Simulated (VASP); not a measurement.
Here is a VASP 6.6.1 calculation.

Contents of INCAR:

```
ALGO     = Normal         # electronic algorithm
EDIFF    = 1E-6           # SCF threshold, eV
ENCUT    = 520            # plane-wave cutoff, eV
GGA      = PE             # functional
ISIF     = 2              # what is computed and relaxed
ISMEAR   = 0              # smearing method
LASPH    = T              # aspherical terms in the spheres
LCHARG   = F              # write CHGCAR
LREAL    = F              # projectors in reciprocal space
LWAVE    = F              # write WAVECAR
NBANDS   = 20             # bands
NELM     = 100            # most SCF steps
PREC     = Accurate       # precision mode
SIGMA    = 0.1            # smearing width, eV
```

The input KPOINTS:

```
k-points
0
Gamma
  12 12 12
```

Contents of POSCAR:

```
BeB3P2
1.0
    3.1100513127      1.7955889626      2.3953191391
   -3.1100513127      1.7955889626      2.3953191391
    0.0000000000     -3.5911779252      2.3953191391
Be B P
1 3 2
Direct
    0.5000000000      0.5000000000      0.5000000000
    0.0000000000      0.5000000000      0.0000000000
    0.5000000000      0.0000000000      0.0000000000
    0.0000000000      0.0000000000      0.5000000000
    0.7849545910      0.7849545910      0.7849545910
    0.2150454090      0.2150454090      0.2150454090
```

Potentials or basis: VASP PAW PBE potentials, release 64 (Be, B, P).

The run is started by

```bash
$ cat potpaw_PBE.64/Be/POTCAR potpaw_PBE.64/B/POTCAR potpaw_PBE.64/P/POTCAR > POTCAR
$ mpirun -np 1 vasp_std > vasp.out
```

(1) Estimate the largest force.

(2) Predict the pressure.

(3) Estimate the band gap on the k mesh.

Answers

(1) 0.013 eV/Å.

(2) -0.2 GPa.

(3) zero (an odd number of electrons rules out a gap without spin polarisation).

Caveat: an odd number of electrons without spin polarisation forces a metal; a magnetic or distorted state may lie lower.

Run time: the PBE single point behind this (6 atoms in its input) took 2.1 min of wall time on one MPI rank of Intel Xeon 6975P-C. The host was shared, so the time is rough.
